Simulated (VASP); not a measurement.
# Al6N6O (a cell with a defect) in VASP: further runs

Runs on Al6N6O (a cell with a defect). Level: LDA. Tasks: single point.

Everything below comes from runs of VASP 6.6.1. Logs are shortened: lines on timing, memory, paths and dates and some standing lists are left out, and cuts for length are marked.

**1. The cell of the first run**

The cell holds a defect, 13 atoms: a = 5.350 Å, b = 5.350 Å, c = 5.829 Å, α = 62.68°, β = 62.68°, γ = 60.00°.

**2. Single point, LDA**

INCAR reads:

```
PREC = Accurate
ENCUT = 520
EDIFF = 1E-6
ISMEAR = 0
SIGMA = 0.05
LREAL = F
LASPH = T
NELM = 120
ALGO = Normal
ISIF = 2
LWAVE = F
LCHARG = F
NELECT = 56.0
NBANDS = 39
GGA_COMPAT = F
```

KPOINTS reads:

```
regular mesh
0
Gamma
  6 6 4
```

POSCAR reads:

```
Al6N6O
1.0
   -4.6329859423     -2.6748556809      0.0000000000
   -4.6329859423      2.6748556809      0.0000000000
   -3.0886572949      0.0000000000     -4.9430255845
Al N O
6 6 1
Direct
    0.3338353479      0.0005020146      0.9984939562
    0.0005020146      0.6671686813      0.9984939562
    0.6671686813      0.3338353479      0.9984939562
    0.5005020146      0.8338353479      0.4984939562
    0.1671686813      0.5005020146      0.4984939562
    0.8338353479      0.1671686813      0.4984939562
    0.4611646521      0.1278313187      0.6165060438
    0.1278313187      0.7944979854      0.6165060438
    0.7944979854      0.4611646521      0.6165060438
    0.6278313187      0.9611646521      0.1165060438
    0.2944979854      0.6278313187      0.1165060438
    0.9611646521      0.2944979854      0.1165060438
    0.1671108688      0.2921686813      1.3734939562
```

Potentials or basis: VASP PAW LDA potentials, release 64 (Al, N, O).

The run is started by

```bash
$ cat potpaw_LDA.64/Al/POTCAR potpaw_LDA.64/N/POTCAR potpaw_LDA.64/O/POTCAR > POTCAR
$ mpirun -np 1 vasp_std > vasp.out
```

OUTCAR:

```text
PREC = Accurate
   ENCUT = 520
   EDIFF = 1E-6
   ISMEAR = 0
   LREAL = F
   LASPH = T
   NELM = 120
   ISIF = 2
   NELECT = 56.0

 ion  position               nearest neighbor table
   1  0.334  0.001  0.998-  12 1.88  11 1.88  10 1.88   7 1.89   5 3.05   5 3.05   6 3.05   6 3.05
                             4 3.05   4 3.05   3 3.09   2 3.09   2 3.09   3 3.09   2 3.09   3 3.09
   2  0.001  0.667  0.998-  11 1.88  10 1.88  12 1.88   8 1.89  13 2.36   4 3.05   4 3.05   6 3.05
                             6 3.05   5 3.05   5 3.05   3 3.09   1 3.09   3 3.09   1 3.09   1 3.09
   3  0.667  0.334  0.998-  10 1.88  11 1.88  12 1.88   9 1.89  13 2.60   6 3.05   6 3.05   4 3.05
                             5 3.05   4 3.05   5 3.05   2 3.09   1 3.09   2 3.09   1 3.09   1 3.09
   4  0.501  0.834  0.498-   9 1.88   8 1.88   7 1.88  10 1.89  13 2.21   2 3.05   2 3.05   3 3.05
                             3 3.05   1 3.05   1 3.05   6 3.09   5 3.09   5 3.09   6 3.09   5 3.09
   5  0.167  0.501  0.498-  13 1.59   8 1.88   7 1.88   9 1.88  11 1.89   1 3.05   1 3.05   3 3.05
                             3 3.05   2 3.05   2 3.05   6 3.09   4 3.09   6 3.09   4 3.09   4 3.09
   6  0.834  0.167  0.498-   7 1.88   8 1.88   9 1.88  12 1.89  13 1.93   3 3.05   3 3.05   1 3.05
                             2 3.05   1 3.05   2 3.05   4 3.09   5 3.09   5 3.09   4 3.09   4 3.09
   7  0.461  0.128  0.617-   6 1.88   5 1.88   4 1.88   1 1.89
   8  0.128  0.794  0.617-   5 1.88   6 1.88   4 1.88   2 1.89
   9  0.794  0.461  0.617-   4 1.88   5 1.88   6 1.88   3 1.89
  10  0.628  0.961  0.117-   3 1.88   2 1.88   1 1.88   4 1.89
  11  0.294  0.628  0.117-   2 1.88   3 1.88   1 1.88   5 1.89
  12  0.961  0.294  0.117-   1 1.88   2 1.88   3 1.88   6 1.89
  13  0.167  0.292  0.373-   5 1.59   6 1.93   4 2.21   2 2.36   3 2.60

  LATTYP: Found a trigonal (rhomboedric) cell.
 ALAT       =     5.8286624378
 COS(alpha) =     0.5787956019

  Lattice vectors:

 A1 = (   1.5443286474,   2.6748556809,  -4.9430255845)
 A2 = (   1.5443286474,  -2.6748556809,  -4.9430255845)
 A3 = (  -3.0886572949,   0.0000000000,  -4.9430255845)

Analysis of symmetry for initial positions (statically):
=====================================================================
 Subroutine PRICEL returns:
 Original cell was already a primitive cell.

 Routine SETGRP: Setting up the symmetry group for a
 trigonal (rhombohedral) supercell.

 Subroutine GETGRP returns: Found  1 space group operations
 (whereof  1 operations were pure point group operations)
 out of a pool of 12 trial point group operations.

The static configuration has the point symmetry C_1 .

Analysis of symmetry for dynamics (positions and initial velocities):
=====================================================================
 Subroutine PRICEL returns:
 Original cell was already a primitive cell.

 Routine SETGRP: Setting up the symmetry group for a
 trigonal (rhombohedral) supercell.

 Subroutine GETGRP returns: Found  1 space group operations
 (whereof  1 operations were pure point group operations)
 out of a pool of 12 trial point group operations.

The dynamic configuration has the point symmetry C_1 .

 Subroutine INISYM returns: Found  1 space group operations
 (whereof  1 operations are pure point group operations),
 and found     1 'primitive' translations

----------------------------------------------------------------------------------------

                                     Primitive cell

  volume of cell :     122.5136

  direct lattice vectors                    reciprocal lattice vectors
    -4.632985942 -2.674855681  0.000000000    -0.107921761 -0.186925973  0.067435082
    -4.632985942  2.674855681  0.000000000    -0.107921761  0.186925973  0.067435082
    -3.088657295  0.000000000 -4.943025584     0.000000000  0.000000000 -0.202305245

  length of vectors
     5.349711362  5.349711362  5.828662438     0.226132518  0.226132518  0.202305245

  position of ions in fractional coordinates (direct lattice)
     0.333835348  0.000502015  0.998493956
     0.000502015  0.667168681  0.998493956
     0.667168681  0.333835348  0.998493956
     0.500502015  0.833835348  0.498493956
     0.167168681  0.500502015  0.498493956
     0.833835348  0.167168681  0.498493956
     0.461164652  0.127831319  0.616506044
     0.127831319  0.794497985  0.616506044
     0.794497985  0.461164652  0.616506044
     0.627831319  0.961164652  0.116506044
     0.294497985  0.627831319  0.116506044
     0.961164652  0.294497985  0.116506044
     0.167110869  0.292168681  0.373493956

  ion indices of the primitive-cell ions
   primitive index   ion index
                 1           1
                 2           2
[... 25 lines left out ...]
     0.000000000  0.000000000 -0.050576311     0.000000000  0.000000000  0.250000000

  Length of vectors
     0.037688753  0.037688753  0.050576311

  Shift w.r.t. Gamma in fractional coordinates (k-lattice)
     0.000000000  0.000000000  0.000000000

 -----------------------------------------------------------------------------
|                                                                             |
|           W    W    AA    RRRRR   N    N  II  N    N   GGGG   !!!           |
|           W    W   A  A   R    R  NN   N  II  NN   N  G    G  !!!           |
|           W    W  A    A  R    R  N N  N  II  N N  N  G       !!!           |
|           W WW W  AAAAAA  RRRRR   N  N N  II  N  N N  G  GGG   !            |
|           WW  WW  A    A  R   R   N   NN  II  N   NN  G    G                |
|           W    W  A    A  R    R  N    N  II  N    N   GGGG   !!!           |
|                                                                             |
|     Your reciprocal lattice and k-lattice belong to different lattice       |
|     classes:                                                                |
|                                                                             |
|        The reciprocal lattice is rhombohedral (trigonal),                   |
|        whereas your k-lattice is base-centered monoclinic.                  |
|                                                                             |
|     Results are often still useful ...                                      |
|                                                                             |
 -----------------------------------------------------------------------------

 WARNING: IBZKPT: internal override: KBLOWUP is changed to .FALSE.
      ... skipping the blow-up phase ...

 Subroutine IBZKPT returns following result:
 ===========================================

 Found     76 irreducible k-points:

 Following reciprocal coordinates:
            Coordinates               Weight
  0.000000  0.000000  0.000000      1.000000
  0.166667  0.000000  0.000000      2.000000
  0.333333  0.000000  0.000000      2.000000
  0.500000  0.000000 -0.000000      1.000000
  0.000000  0.166667  0.000000      2.000000
  0.166667  0.166667  0.000000      2.000000
[... 16 lines left out ...]
  0.333333  0.000000  0.250000      2.000000
  0.500000  0.000000  0.250000      2.000000
 [... further k-points ...]
   k-points           NKPTS =     76   k-points in BZ     NKDIM =     76   number of bands    NBANDS=     39
   number of dos      NEDOS =    301   number of ions     NIONS =     13
   total plane-waves  NPLWV =  76800
   dimension x,y,z NGX =    40 NGY =   40 NGZ =   48
   dimension x,y,z NGXF=    80 NGYF=   80 NGZF=   96
   ions per type =               6   6   1
   NGX,Y,Z   is equivalent  to a cutoff of  12.43, 12.43, 13.69 a.u.
   NGXF,Y,Z  is equivalent  to a cutoff of  24.86, 24.86, 27.38 a.u.
 SYSTEM =  unknown system
   PREC   = accura    normal or accurate (medium, high low for compatibility)
   ISTART =      0    job   : 0-new  1-cont  2-samecut
   ICHARG =      2    charge: 1-file 2-atom 10-const
   ISPIN  =      1    spin polarized calculation?
   LNONCOLLINEAR =      F non collinear calculations
   LSORBIT =      F    spin-orbit coupling
   LASPH  =      T    aspherical Exc in radial PAW
   ENCUT  =  520.0 eV  38.22 Ry    6.18 a.u.   9.95  9.95 10.84*2*pi/ulx,y,z
   NELM   =    120;   NELMIN=  2; NELMDL= -5     # of ELM steps
   EDIFF  = 0.1E-05   stopping-criterion for ELM
   LREAL  =      F    real-space projection
   EDIFFG = 0.1E-04   stopping-criterion for IOM
   NSW    =      0    number of steps for IOM
   IBRION =     -1    ionic relax: 0-MD 1-quasi-New 2-CG
   NFREE  =      0    steps in history (QN), initial steepest desc. (CG)
   ISIF   =      2    stress and relaxation
   ISYM   =      2    0-nonsym 1-usesym 2-fastsym
   POTIM  = 0.5000    time-step for ionic-motion
   TEBEG  =    0.0;   TEEND  =   0.0 temperature during run
   PSTRESS=    0.0 pullay stress
   NELECT =      56.0000    total number of electrons
   NUPDOWN=      -1.0000    fix difference up-down
   EMIN   =  10.00;   EMAX   =-10.00  energy-range for DOS
   EFERMI =   0.00;   METHOD = LEGACY
   ISMEAR =     0;   SIGMA  =   0.05  broadening in eV -4-tet -1-fermi 0-gaus
   EFERMI_NEDOS =   21; number of points for ismear=-14 and -15
   IALGO  =     38    algorithm
   IMIX   =      4    mixing-type and parameters
     AMIX     =   0.40;   BMIX     =  1.00
     AMIX_MAG =   1.60;   BMIX_MAG =  1.00
  volume/ion in A,a.u.               =       9.42        63.60
  Fermi-wavevector in a.u.,A,eV,Ry     =   1.261080  2.383096 21.637669  1.590324
  Thomas-Fermi vector in A             =   2.394558
   LORBIT       =      0    0 simple, 1 ext, 2 COOP (PROOUT), +10 PAW based schemes
   GGA     = CA    functional components
   LHFCALC =     F    Hartree Fock is set to
   AEXX    =    0.0000 exact exchange contribution
   IVDW    =     0    specifies the selected vdW correction
   LEPSILON=     F    determine dielectric tensor
   LRPA    =     F    only Hartree local field effects (RPA)
 non-spin polarized calculation
 Gauss-broadening in eV      SIGMA  =   0.05
  energy-cutoff  :      520.00
  volume of cell :      122.51
 maximum number of plane-waves:      3316
   NGX = 19   NGY = 19   NGZ = 21

 number of electron      56.0000000 magnetization

 Free energy of the ion-electron system (eV)
  ---------------------------------------------------
  ext. energy  EPLUGINS =         0.00000000
  ---------------------------------------------------
  free energy    TOTEN  =       -81.07342831 eV

  energy without entropy =      -81.07342831  energy(sigma->0) =      -81.07342831

 E-fermi :  10.2524     XC(G=0): -11.8602

 val. band max:        9.9648372145   @ k =  -0.0000  -0.3333   0.2500
 cond. band min:      10.9477876110   @ k =   0.0000   0.0000   0.0000
 fundamental gap:      0.9829503965
 Fermi energy:        10.2524085803

 k-point     1 :       0.0000    0.0000    0.0000
  band No.  band energies     occupation
      1     -10.5801      2.00000
      2      -7.4093      2.00000
      3      -6.5524      2.00000
      4      -6.2260      2.00000
      5      -6.0656      2.00000
      6      -6.0257      2.00000
[... 997 lines left out ...]
     38      16.0090      0.00000
     39      16.2998      0.00000

 [... further k-points ...]

------------------------ aborting loop because EDIFF is reached ----------------------------------------

  FORCE on cell =-STRESS in cart. coord.  units (eV):
  Direction    XX          YY          ZZ          XY          YZ          ZX
  --------------------------------------------------------------------------------------
  -------------------------------------------------------------------------------------
  Total       41.8700511     35.9456802     43.2748986     -2.6382251     -4.8637991      0.4447283
  in kB      547.5576889    470.0814321    565.9296523    -34.5015209    -63.6065759      5.8159567
  external PRESSURE =     527.8562577 kB  Pullay stress =       0.0000000 kB

 VOLUME and BASIS-vectors are now :
 -----------------------------------------------------------------------------
  energy-cutoff  :      520.00
  volume of cell :      122.51
      direct lattice vectors                 reciprocal lattice vectors
    -4.632985942 -2.674855681  0.000000000    -0.107921761 -0.186925973  0.067435082
    -4.632985942  2.674855681  0.000000000    -0.107921761  0.186925973  0.067435082
    -3.088657295  0.000000000 -4.943025584     0.000000000  0.000000000 -0.202305245

 POSITION                                       TOTAL-FORCE (eV/Angst)
 -----------------------------------------------------------------------------------
     -4.63299     -0.89162     -4.93558        -0.173094     -0.026916      0.394397
     -6.17731      1.78324     -4.93558        -0.190490     -1.139788     -0.769696
     -7.72164     -0.89162     -4.93558         0.333019      1.027508      0.237419
     -7.72164      0.89162     -2.46407        -0.251239      2.085531     -0.003151
     -4.63299      0.89162     -2.46407        -2.122857      0.720378     -1.143182
     -6.17731     -1.78324     -2.46407        -2.541261     -0.895479      0.671372
     -4.63299     -0.89162     -3.04741        -3.280740     -2.060238     -2.035659
     -6.17731      1.78324     -3.04741         1.851663     -1.168307     -1.185620
     -7.72164     -0.89162     -3.04741         0.939370      6.852153     -5.294957
     -7.72164      0.89162     -0.57589         0.036218     -1.897628      0.688849
     -4.63299      0.89162     -0.57589        -5.415719      2.563983      4.140644
     -6.17731     -1.78324     -0.57589         2.983793      0.855417      1.916238
     -3.28143      0.33451     -1.84619         7.831338     -6.916616      2.383346
 -----------------------------------------------------------------------------------
    total drift:                                0.000590      0.000062     -0.001830

  FREE ENERGIE OF THE ION-ELECTRON SYSTEM (eV)
  ---------------------------------------------------
  free  energy   TOTEN  =       -81.0734283140 eV

  energy  without entropy=      -81.0734283140  energy(sigma->0) =      -81.07342831
```

Run time: 7.1 min. Hardware: 1 thread of Oxide Virtual Turin-like, shared host; peak memory 0.36 GiB.

What came out:

```
Free energy   : -81.0734 eV
Largest force : 10.717 eV/Å
```

Forces on the atoms (eV/Å):
```
Al  -0.173 -0.027  0.394
Al  -0.190 -1.140 -0.770
Al   0.333  1.028  0.237
Al  -0.251  2.086 -0.003
Al  -2.123  0.720 -1.143
Al  -2.541 -0.895  0.671
N   -3.281 -2.060 -2.036
N    1.852 -1.168 -1.186
N    0.939  6.852 -5.295
N    0.036 -1.898  0.689
N   -5.416  2.564  4.141
N    2.984  0.855  1.916
O    7.831 -6.917  2.383
```

Levels at points of the mesh, in eV from the Fermi level:
| k point | band 26 | band 27 | band 28 | band 29 | band 30 | band 31 |
| --- | --- | --- | --- | --- | --- | --- |
| (0.00, 0.00, 0.00) | -2.42 | -1.41 | -0.57 | 0.70 | 2.22 | 3.13 |
| (0.50, 0.00, 0.00) | -2.39 | -1.29 | -0.39 | 1.49 | 1.73 | 2.77 |
| (0.00, 0.50, 0.00) | -2.38 | -1.46 | -0.32 | 1.48 | 1.67 | 2.78 |
| (0.50, 0.50, 0.00) | -2.23 | -1.40 | -0.46 | 1.75 | 2.00 | 2.64 |
| (0.00, 0.00, 0.50) | -2.08 | -1.19 | -0.46 | 1.21 | 2.13 | 3.25 |
| (0.50, 0.00, 0.50) | -2.35 | -1.34 | -0.38 | 1.65 | 2.04 | 2.58 |
| (0.00, 0.50, 0.50) | -2.33 | -1.12 | -0.47 | 1.75 | 2.03 | 2.57 |
| (0.50, 0.50, 0.50) | -2.18 | -1.42 | -0.48 | 1.61 | 1.70 | 2.81 |

Caveat: the cell carries a net charge on a neutralising background, which shifts energy and pressure; the cell is charged against a uniform background, so pressure and absolute levels hang on convention.

**3. Single point, LDA**

INCAR reads:

```
SYSTEM = Al6N6O
PREC = Accurate
ENCUT = 520
EDIFF = 1E-6
ISMEAR = 0
SIGMA = 0.05
LREAL = .FALSE.
LASPH = .TRUE.
NELM = 120
ALGO = Normal
ISIF = 2
LWAVE = .FALSE.
LCHARG = .FALSE.
NELECT = 56.0
NBANDS = 39
GGA_COMPAT = .FALSE.
```

KPOINTS reads:

```
Automatic mesh
0
G
  6 6 4
  0 0 0
```

Edit POSCAR of step 2 so:

```diff
@@ -20,2 +20,2 @@
     0.9611646521      0.2944979854      0.1165060438
-    0.1671108688      0.2921686813      1.3734939562
+    0.4171108688      0.2921686813      0.8734939562
```

Potentials or basis: VASP PAW LDA potentials, release 64 (Al, N, O).

The run is started by

```bash
$ cat potpaw_LDA.64/Al/POTCAR potpaw_LDA.64/N/POTCAR potpaw_LDA.64/O/POTCAR > POTCAR
$ mpirun -np 1 vasp_std > vasp.out
```

It took 6.7 min on 1 thread of Oxide Virtual Turin-like, shared host; peak memory 0.36 GiB.

It converged, with:

```yaml
Free_energy: -81.0757 eV
Largest_force: 10.704 eV/Å
```

Forces on the atoms (eV/Å):
```
Al   2.086 -0.772 -1.158
Al   0.215 -2.026  0.104
Al   2.605  0.887  0.545
Al   0.021 -0.581  0.714
Al  -0.267 -0.482 -0.208
Al   0.269  1.191 -0.623
N    5.485 -1.950  4.507
N   -0.144  1.789  0.827
N   -3.005 -1.339  1.411
N   -0.280 -7.046 -5.050
N   -2.010  1.132 -1.067
N    2.868  2.308 -2.371
O   -7.844  6.888  2.369
```

Levels at points of the mesh, in eV from the Fermi level:
| k point | band 26 | band 27 | band 28 | band 29 | band 30 | band 31 |
| --- | --- | --- | --- | --- | --- | --- |
| (0.00, 0.00, 0.00) | -2.39 | -1.46 | -0.57 | 0.70 | 2.23 | 3.13 |
| (0.50, 0.00, 0.00) | -2.23 | -1.38 | -0.48 | 1.48 | 1.72 | 2.77 |
| (0.00, 0.50, 0.00) | -2.47 | -1.44 | -0.29 | 1.53 | 1.69 | 2.76 |
| (0.50, 0.50, 0.00) | -2.22 | -1.49 | -0.39 | 1.76 | 2.04 | 2.64 |
| (0.00, 0.00, 0.50) | -2.11 | -1.10 | -0.50 | 1.21 | 2.14 | 3.25 |
| (0.50, 0.00, 0.50) | -2.52 | -1.12 | -0.40 | 1.66 | 2.01 | 2.62 |
| (0.00, 0.50, 0.50) | -2.14 | -1.24 | -0.53 | 1.70 | 2.06 | 2.56 |
| (0.50, 0.50, 0.50) | -2.21 | -1.39 | -0.44 | 1.56 | 1.73 | 2.82 |

Caveat: the cell carries a net charge on a neutralising background, which shifts energy and pressure; the cell is charged against a uniform background, so pressure and absolute levels hang on convention.

**4. Single point, LDA**

INCAR reads:

```
SYSTEM = Al6N6O
  ALGO = Normal
  EDIFF = 1E-6
  ENCUT = 520
  GGA_COMPAT = .False.
  ISIF = 2
  ISMEAR = 0
  LASPH = .True.
  LCHARG = .True.
  LELF = .True.
  LREAL = .False.
  LVHAR = .True.
  LWAVE = .False.
  NBANDS = 39
  NELECT = 56.0
  NELM = 120
  PREC = Accurate
  SIGMA = 0.05
```

KPOINTS reads:

```
k-points
0
Gamma
  6 6 4
  0 0 0
```

Edit POSCAR of step 3 so:

```diff
@@ -20,2 +20,2 @@
     0.9611646521      0.2944979854      0.1165060438
-    0.4171108688      0.2921686813      0.8734939562
+    0.3004442021      0.0005020146      1.3984939562
```

The run is started by

```bash
$ cat potpaw_LDA.64/Al/POTCAR potpaw_LDA.64/N/POTCAR potpaw_LDA.64/O/POTCAR > POTCAR
$ mpirun -np 1 vasp_std > vasp.out
```

Wall time 11 min (1 thread of Oxide Virtual Turin-like, shared host); peak memory 0.36 GiB.

The run converged. Its results:

* Free energy: -67.8217 eV
* Largest force: 56.865 eV/Å

Forces in eV/Å, atoms in the order of the input:
```
Al   -0.547   0.045  -0.214
Al    0.602   0.694   1.051
Al   -0.210  -0.774   0.351
Al  -20.926 -42.536 -20.802
Al   -0.042   0.076  -0.733
Al   -0.327  -0.679   0.249
N    -2.021  -0.303  -1.357
N     8.585  -1.239  -8.506
N     0.289   0.385   0.165
N    -3.536  -4.929   7.001
N     0.006  -0.176  -0.269
N     1.361   0.444  -0.437
O    16.764  48.993  23.502
```

Levels at points of the mesh, in eV from the Fermi level:
| k point | band 26 | band 27 | band 28 | band 29 | band 30 | band 31 |
| --- | --- | --- | --- | --- | --- | --- |
| (0.00, 0.00, 0.00) | -5.03 | -3.62 | -0.65 | 0.08 | 1.22 | 1.56 |
| (0.50, 0.00, 0.00) | -4.92 | -2.91 | -0.27 | 0.17 | 0.61 | 1.53 |
| (0.00, 0.50, 0.00) | -4.91 | -3.81 | -0.20 | 0.28 | 0.54 | 1.48 |
| (0.50, 0.50, 0.00) | -5.04 | -2.90 | -0.49 | 0.74 | 0.79 | 1.26 |
| (0.00, 0.00, 0.50) | -4.87 | -2.89 | -0.42 | 0.48 | 0.72 | 1.72 |
| (0.50, 0.00, 0.50) | -4.98 | -3.95 | -0.44 | 0.56 | 1.31 | 1.36 |
| (0.00, 0.50, 0.50) | -5.01 | -2.94 | -0.17 | 0.54 | 0.68 | 1.34 |
| (0.50, 0.50, 0.50) | -4.85 | -3.86 | -0.04 | 0.24 | 0.57 | 1.53 |

Caveat: the cell carries a net charge on a neutralising background, which shifts energy and pressure; the cell is charged against a uniform background, so pressure and absolute levels hang on convention; atoms lie so close that the PAW spheres overlap strongly, which falsifies energies and pressures.
